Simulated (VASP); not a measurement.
# Bi (Fm-3m) in VASP: notebook

Bi is run at these levels: LDA; tasks: relaxation of cell and atoms, single point.

Everything below comes from runs of VASP 6.6.1. Logs are shortened: lines on timing, memory, paths and dates and some standing lists are left out, and cuts for length are marked.

## (1) The cell of the first run

The structure is cubic, space group Fm-3m (No. 225). The conventional cell has a = 5.040 Å, b = 5.040 Å, c = 5.040 Å, α = 90.00°, β = 90.00°, γ = 90.00°. Bi (site symmetry m-3m) has 12 Bi at 3.56 Å within 4.7 Å.

This isn't the form of Bi at room conditions, which is rhombohedral.

## (2) Relaxation of cell and atoms, LDA

INCAR

```
SYSTEM = Bi
  PREC = Accurate
  ENCUT = 500
  EDIFF = 1E-7
  ISMEAR = -1
  SIGMA = 0.1
  LREAL = .FALSE.
  LASPH = .TRUE.
  NELM = 120
  ALGO = Normal
  ISIF = 3
  LWAVE = .FALSE.
  LCHARG = .FALSE.
  GGA = CA
  IBRION = 2
  NSW = 60
  EDIFFG = -0.005
  GGA_COMPAT = .FALSE.
  NELMIN = 4
```

KPOINTS

```
Automatic mesh
0
G
  14 14 14
  0 0 0
```

POSCAR

```
Bi
1.0
    0.0000000000      2.5198420998      2.5198420998
    2.5198420998      0.0000000000      2.5198420998
    2.5198420998      2.5198420998      0.0000000000
Bi
1
Direct
    0.0000000000      0.0000000000      0.0000000000
```

Potentials or basis: VASP PAW LDA potentials, release 64 (Bi_d).

Command:

```bash
> cat potpaw_LDA.64/Bi_d/POTCAR > POTCAR
> mpirun -np 1 vasp_std > vasp.out
```

OUTCAR:

```text
SYSTEM = Bi
   PREC = Accurate
   ENCUT = 500
   EDIFF = 1E-7
   ISMEAR = -1
   LREAL = .FALSE.
   LASPH = .TRUE.
   NELM = 120
   ISIF = 3
   GGA = CA
   IBRION = 2
   NSW = 60
   EDIFFG = -0.005
   NELMIN = 4

 ion  position               nearest neighbor table
   1  0.000  0.000  0.000-

  LATTYP: Found a face centered cubic cell.
 ALAT       =     5.0396841996

  Lattice vectors:

 A1 = (   0.0000000000,   2.5198420998,   2.5198420998)
 A2 = (   2.5198420998,   0.0000000000,   2.5198420998)
 A3 = (   2.5198420998,   2.5198420998,   0.0000000000)

Analysis of symmetry for initial positions (statically):
=====================================================================
 Subroutine PRICEL returns:
 Original cell was already a primitive cell.

 Routine SETGRP: Setting up the symmetry group for a
 face centered cubic supercell.

 Subroutine GETGRP returns: Found 48 space group operations
 (whereof 48 operations were pure point group operations)
 out of a pool of 48 trial point group operations.

The static configuration has the point symmetry O_h .

Analysis of symmetry for dynamics (positions and initial velocities):
=====================================================================
 Subroutine PRICEL returns:
 Original cell was already a primitive cell.

 Routine SETGRP: Setting up the symmetry group for a
 face centered cubic supercell.

 Subroutine GETGRP returns: Found 48 space group operations
 (whereof 48 operations were pure point group operations)
 out of a pool of 48 trial point group operations.

The dynamic configuration has the point symmetry O_h .

 Subroutine INISYM returns: Found 48 space group operations
 (whereof 48 operations are pure point group operations),
 and found     1 'primitive' translations

----------------------------------------------------------------------------------------

                                     Primitive cell

  volume of cell :      32.0000

  direct lattice vectors                    reciprocal lattice vectors
     0.000000000  2.519842100  2.519842100    -0.198425131  0.198425131  0.198425131
     2.519842100  0.000000000  2.519842100     0.198425131 -0.198425131  0.198425131
     2.519842100  2.519842100  0.000000000     0.198425131  0.198425131 -0.198425131

  length of vectors
     3.563594873  3.563594873  3.563594873     0.343682409  0.343682409  0.343682409

  position of ions in fractional coordinates (direct lattice)
     0.000000000  0.000000000  0.000000000

  ion indices of the primitive-cell ions
   primitive index   ion index
                 1           1

----------------------------------------------------------------------------------------

 KPOINTS: Automatic mesh

Automatic generation of k-mesh.
 Grid dimensions read from file:
 generate k-points for:   14   14   14

 Generating k-lattice:

  Cartesian coordinates                     Fractional coordinates (reciprocal lattice)
    -0.014173224  0.014173224  0.014173224     0.071428571  0.000000000  0.000000000
     0.014173224 -0.014173224  0.014173224     0.000000000  0.071428571  0.000000000
     0.014173224  0.014173224 -0.014173224     0.000000000  0.000000000  0.071428571

  Length of vectors
     0.024548744  0.024548744  0.024548744

  Shift w.r.t. Gamma in fractional coordinates (k-lattice)
     0.000000000  0.000000000  0.000000000

 Subroutine IBZKPT returns following result:
 ===========================================

 Found    104 irreducible k-points:

 Following reciprocal coordinates:
            Coordinates               Weight
  0.000000  0.000000  0.000000      1.000000
  0.071429  0.000000  0.000000      8.000000
  0.142857  0.000000  0.000000      8.000000
  0.214286  0.000000  0.000000      8.000000
  0.285714  0.000000  0.000000      8.000000
  0.357143  0.000000  0.000000      8.000000
[... 16 lines left out ...]
  0.214286  0.142857  0.000000     24.000000
  0.285714  0.142857  0.000000     24.000000
 [... further k-points ...]
   k-points           NKPTS =    104   k-points in BZ     NKDIM =    104   number of bands    NBANDS=     11
   number of dos      NEDOS =    301   number of ions     NIONS =      1
   total plane-waves  NPLWV =  21952
   dimension x,y,z NGX =    28 NGY =   28 NGZ =   28
   dimension x,y,z NGXF=    56 NGYF=   56 NGZF=   56
   ions per type =               1
   NGX,Y,Z   is equivalent  to a cutoff of  13.06, 13.06, 13.06 a.u.
   NGXF,Y,Z  is equivalent  to a cutoff of  26.12, 26.12, 26.12 a.u.
 SYSTEM =  Bi
   PREC   = accura    normal or accurate (medium, high low for compatibility)
   ISTART =      0    job   : 0-new  1-cont  2-samecut
   ICHARG =      2    charge: 1-file 2-atom 10-const
   ISPIN  =      1    spin polarized calculation?
   LNONCOLLINEAR =      F non collinear calculations
   LSORBIT =      F    spin-orbit coupling
   LASPH  =      T    aspherical Exc in radial PAW
   ENCUT  =  500.0 eV  36.75 Ry    6.06 a.u.   6.50  6.50  6.50*2*pi/ulx,y,z
   NELM   =    120;   NELMIN=  4; NELMDL= -5     # of ELM steps
   EDIFF  = 0.1E-06   stopping-criterion for ELM
   LREAL  =      F    real-space projection
   EDIFFG = -.5E-02   stopping-criterion for IOM
   NSW    =     60    number of steps for IOM
   IBRION =      2    ionic relax: 0-MD 1-quasi-New 2-CG
   NFREE  =      1    steps in history (QN), initial steepest desc. (CG)
   ISIF   =      3    stress and relaxation
   ISYM   =      2    0-nonsym 1-usesym 2-fastsym
   POTIM  = 0.5000    time-step for ionic-motion
   TEBEG  =    0.0;   TEEND  =   0.0 temperature during run
   PSTRESS=    0.0 pullay stress
   NELECT =      15.0000    total number of electrons
   NUPDOWN=      -1.0000    fix difference up-down
   EMIN   =  10.00;   EMAX   =-10.00  energy-range for DOS
   EFERMI =   0.00;   METHOD = LEGACY
   ISMEAR =    -1;   SIGMA  =   0.10  broadening in eV -4-tet -1-fermi 0-gaus
   EFERMI_NEDOS =   21; number of points for ismear=-14 and -15
   IALGO  =     38    algorithm
   IMIX   =      4    mixing-type and parameters
     AMIX     =   0.40;   BMIX     =  1.00
     AMIX_MAG =   1.60;   BMIX_MAG =  1.00
  volume/ion in A,a.u.               =      32.00       215.95
  Fermi-wavevector in a.u.,A,eV,Ry     =   1.271711  2.403186 22.004023  1.617250
  Thomas-Fermi vector in A             =   2.404630
   LORBIT       =      0    0 simple, 1 ext, 2 COOP (PROOUT), +10 PAW based schemes
   GGA     = CA    functional components
   LHFCALC =     F    Hartree Fock is set to
   AEXX    =    0.0000 exact exchange contribution
   IVDW    =     0    specifies the selected vdW correction
   LEPSILON=     F    determine dielectric tensor
   LRPA    =     F    only Hartree local field effects (RPA)
 conjugate gradient relaxation of ions
 non-spin polarized calculation
  energy-cutoff  :      500.00
  volume of cell :       32.00
 maximum number of plane-waves:       869
 NGX is ok and might be reduce to    28

--------------------------------------- Ionic step        1  -------------------------------------------

 number of electron      14.9999999 magnetization

 Free energy of the ion-electron system (eV)
  ---------------------------------------------------
  ext. energy  EPLUGINS =         0.00000000
  ---------------------------------------------------
  free energy    TOTEN  =        -4.38075241 eV

  energy without entropy =       -4.35242491  energy(sigma->0) =       -4.36658866

------------------------ aborting loop because EDIFF is reached ----------------------------------------

  FORCE on cell =-STRESS in cart. coord.  units (eV):
  Direction    XX          YY          ZZ          XY          YZ          ZX
  --------------------------------------------------------------------------------------
  -------------------------------------------------------------------------------------
  Total       -0.8111235     -0.8111235     -0.8111235      0.0000000     -0.0000000      0.0000000
  in kB      -40.6113651    -40.6113651    -40.6113651      0.0000000     -0.0000000      0.0000000
  external PRESSURE =     -40.6113651 kB  Pullay stress =       0.0000000 kB
[... 55 lines left out ...]
  energy  without entropy=       -4.3755863259  energy(sigma->0) =       -4.38953117

--------------------------------------- Ionic step        3  -------------------------------------------

 number of electron      15.0000001 magnetization

 Free energy of the ion-electron system (eV)
  ---------------------------------------------------
  ext. energy  EPLUGINS =         0.00000000
  ---------------------------------------------------
  free energy    TOTEN  =        -4.41365966 eV

  energy without entropy =       -4.38565121  energy(sigma->0) =       -4.39965543

 E-fermi :   8.4360     XC(G=0): -10.7734

 val. band max:        8.3861584235   @ k =  -0.3571   0.2143   0.0714
 cond. band min:       8.5153868328   @ k =  -0.4286   0.4286   0.0714
 fundamental gap:      0.1292284093
 Fermi energy:         8.4359680411

 k-point     1 :       0.0000    0.0000    0.0000
  band No.  band energies     occupation
      1     -14.6672      2.00000
      2     -14.6672      2.00000
      3     -14.6672      2.00000
      4     -14.5811      2.00000
      5     -14.5811      2.00000
      6      -5.5758      2.00000
      7      13.6252      0.00000
      8      13.6252      0.00000
      9      13.6252      0.00000
     10      17.4956      0.00000
     11      17.9583      0.00000
[... 309 lines left out ...]
 k-point    24 :       0.2857    0.1429    0.0000
  band No.  band energies     occupation
      1     -14.6869      2.00000
      2     -14.6272      2.00000
      3     -14.6118      2.00000
      4     -14.5826      2.00000
      5     -14.5356      2.00000
      6      -4.2387      2.00000
      7       7.7219      1.99842
      8      11.2135      0.00000
      9      11.3613      0.00000
     10      15.8097      0.00000
     11      17.2722      0.00000

 [... further k-points ...]

------------------------ aborting loop because EDIFF is reached ----------------------------------------

  FORCE on cell =-STRESS in cart. coord.  units (eV):
  Direction    XX          YY          ZZ          XY          YZ          ZX
  --------------------------------------------------------------------------------------
  -------------------------------------------------------------------------------------
  Total        0.0035202      0.0035202      0.0035202      0.0000000      0.0000000     -0.0000000
  in kB        0.1905949      0.1905949      0.1905949      0.0000000      0.0000000     -0.0000000
  external PRESSURE =       0.1905949 kB  Pullay stress =       0.0000000 kB
[... 16 lines left out ...]
  FREE ENERGIE OF THE ION-ELECTRON SYSTEM (eV)
  ---------------------------------------------------
  free  energy   TOTEN  =        -4.4136596565 eV

  energy  without entropy=       -4.3856512093  energy(sigma->0) =       -4.39965543

 reached required accuracy - stopping structural energy minimisation
```

Wall time 2 min (1 thread of Intel Xeon (Emerald Rapids), shared host); peak memory 0.17 GiB.

Results:

| Item | Value |
| --- | --- |
| Free energy | -4.4137 eV |
| Relaxed volume | 29.59 Å³/atom |
| Relaxed cell | a = 3.472 Å, b = 3.472 Å, c = 3.472 Å, α = 60.00°, β = 60.00°, γ = 60.00° |
| Space group after relaxing (to 0.1 Å) | Fm-3m (No. 225) |
| Energy gained by relaxing | 32.9 meV/atom |
| Ionic steps | 3 |
| Pressure after relaxing | 0.0 GPa |
| Band gap on the k mesh | zero (an odd number of electrons rules out a gap without spin polarisation) |

The path:
```
step  energy change (eV)  largest force (eV/Å)  pressure (GPa)  volume (Å³)
   1              0.0000                0.0000           -4.06        32.00
   2             -0.0227                0.0000            2.84        28.39
   3             -0.0329                0.0000            0.02        29.59
```

Final structure:
```yaml
crystal:
  lattice:
    - [0.00000, 2.45498, 2.45498]
    - [2.45498, 0.00000, 2.45498]
    - [2.45498, 2.45498, 0.00000]
  atoms:
    - { symbol: Bi, position: [0.00000, 0.00000, 0.00000] }
```

Caveat: spin-orbit coupling is left out, which moves the levels of the heavy elements.

## (3) Single point, LDA (29.55 Å³/atom)

This run uses another cell than the first one, of 29.55 Å³/atom.

INCAR

```
  ALGO = Normal
  EDIFF = 1E-6
  ENCUT = 500
  GGA = CA
  GGA_COMPAT = F
  ISIF = 2
  ISMEAR = -1
  LASPH = T
  LCHARG = T
  LELF = T
  LREAL = F
  LVHAR = T
  LWAVE = F
  NBANDS = 14
  NELM = 120
  PREC = Accurate
  SIGMA = 0.1
```

KPOINTS

```
k-points
0
Gamma
  14 14 14
```

POSCAR

```
Bi
1.0
    0.0000000000      2.4538671174      2.4538671174
    2.4538671174      0.0000000000      2.4538671174
    2.4538671174      2.4538671174      0.0000000000
Bi
1
Direct
    0.0000000000      0.0000000000      0.0000000000
```

Potentials or basis: VASP PAW LDA potentials, release 64 (Bi_d).

Command:

```bash
> cat potpaw_LDA.64/Bi_d/POTCAR > POTCAR
> mpirun -np 1 vasp_std > vasp.out
```

Run time: 28 s. Hardware: 1 thread of Intel Xeon 8481C, shared host; peak memory 0.17 GiB.

Results (log left out):

| Item | Value |
| --- | --- |
| Free energy | -4.4124 eV |
| Pressure | 0.1 GPa |
| Band gap on the k mesh | zero (an odd number of electrons rules out a gap without spin polarisation) |

Levels at points of the mesh, in eV from the Fermi level:
| k point | band 3 | band 4 | band 5 | band 6 | band 7 | band 8 | band 9 | band 10 | band 11 | band 12 |
| --- | --- | --- | --- | --- | --- | --- | --- | --- | --- | --- |
| (0.00, 0.00, 0.00) | -23.10 | -23.02 | -23.02 | -14.02 | 5.20 | 5.20 | 5.20 | 9.06 | 9.54 | 11.09 |
| (0.50, 0.00, 0.00) | -23.10 | -22.93 | -22.93 | -10.90 | -5.64 | 3.50 | 3.50 | 7.75 | 8.59 | 9.94 |
| (0.50, 0.50, 0.00) | -22.94 | -22.91 | -22.91 | -9.68 | -4.78 | 0.29 | 0.29 | 4.13 | 5.33 | 17.12 |

Caveat: spin-orbit coupling is left out, which moves the levels of the heavy elements.

The gap in the log of VASP goes by the Fermi energy; the results here count the filled bands.